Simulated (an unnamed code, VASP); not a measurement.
LuAl2Sn2 in VASP and in the unnamed code

Contents of POSCAR:

```
LuAl2Sn2
1.0
    4.3284429300      0.0165536900      0.0042824800
   -2.1498861500      3.7415658600      0.0045322800
    0.0068093700      0.0122542900      6.9289997700
Al Lu Sn
2 1 2
Direct
    0.3607850000      0.6601410000      0.6543100000
    0.7260040000      0.3773110000      0.3577560000
    0.0155090000      0.0036110000      0.9926330000
    0.3240730000      0.6893520000      0.2634580000
    0.6507890000      0.3235120000      0.7921700000
```

File INCAR.step1:

```
SYSTEM = LuAl2Sn2
  PREC = Accurate
  ENCUT = 520
  ISMEAR = -1
  SIGMA = 0.0367
  LREAL = .False.
  LASPH = .True.
  NELM = 100
  NBANDS = 38
  GGA = PE
  ALGO = Normal
  EDIFF = 1E-4
  LWAVE = .True.
  LCHARG = .False.
```

INCAR.step2

```
SYSTEM = LuAl2Sn2
  PREC = Accurate
  ENCUT = 520
  EDIFF = 1E-6
  ISMEAR = -1
  SIGMA = 0.0367
  LREAL = .False.
  LASPH = .True.
  NELM = 100
  ALGO = Normal
  ISIF = 2
  LWAVE = .False.
  LCHARG = .True.
  METAGGA = R2SCAN
  LMIXTAU = .True.
  LELF = .True.
  LVHAR = .True.
  NBANDS = 38
  ISTART = 1
```

File KPOINTS:

```
Automatic mesh
0
Gamma
  5 5 3
  0 0 0
```

Input for the unnamed code:

```yaml
crystal:
  lattice:
    - [4.32844293, 0.01655369, 0.00428248]
    - [-2.14988615, 3.74156586, 0.00453228]
    - [0.00680937, 0.01225429, 6.92899977]
  atoms:
    - { symbol: Al, position: [0.360785, 0.660141, 0.65431] }
    - { symbol: Al, position: [0.726004, 0.377311, 0.357756] }
    - { symbol: Lu, position: [0.015509, 0.003611, 0.992633] }
    - { symbol: Sn, position: [0.324073, 0.689352, 0.263458] }
    - { symbol: Sn, position: [0.650789, 0.323512, 0.79217] }
kpoints:
  mp_grid: { grid: [5, 5, 3], shift: [0.0, 0.0, 0.0] }
magnetization:
  spin_polarized: false
scf:
  occupations: { method: fermi_dirac, width: 0.0367 }
  lower_state_search: "off"
  max_iter: 200
hamiltonian:
  pseudopotentials: { kind: paw }
  xc: r2scan
basis:
  ecutwfc: 500
  fft_grid_basis: typed
output:
  forces: true
  stress: true
  eigenvalues: true
  populations: true
  elf: true
  write_potential: true
  volumetric_format: npy
  dos:
    e_range: [-12, 8]
    de: 0.05
    projected: { site_lists: { Al: [Al], Lu: [Lu], Sn: [Sn] } }
checkpoint:
  read: saved_state
```

Alike in both runs: task single point; functional r2SCAN; k mesh 5 × 5 × 3; occupations fermi-dirac, width 0.0367 eV; no spin polarisation.

```csv
,VASP,unnamed code
version,VASP 6.6.1,unnamed code
potentials or method,"VASP PAW PBE potentials, release 64 (Al, Lu, Sn_d), cutoff 520 eV",PAW plane waves
valence electrons in the cell,59,59
```

The unnamed code gave:

```
pressure (GPa)                                                : 9.6
traceless stress, the component that is largest in VASP (GPa) : -6.02
rms of the force components (eV/Å)                            : 1.394
```

Q: Estimate VASP's values.

A: Pressure (GPa): 9.7; traceless stress, the component that is largest in VASP (GPa): -6.06; rms of the force components (eV/Å): 1.399.

VASP's potentials were made for PBE, not for r2SCAN. Atom by atom the forces differ by 0.023 eV/Å (rms over components). With one functional, cell and mesh, what is left measures potentials, basis and numerics.

Neither program's run includes spin-orbit coupling.
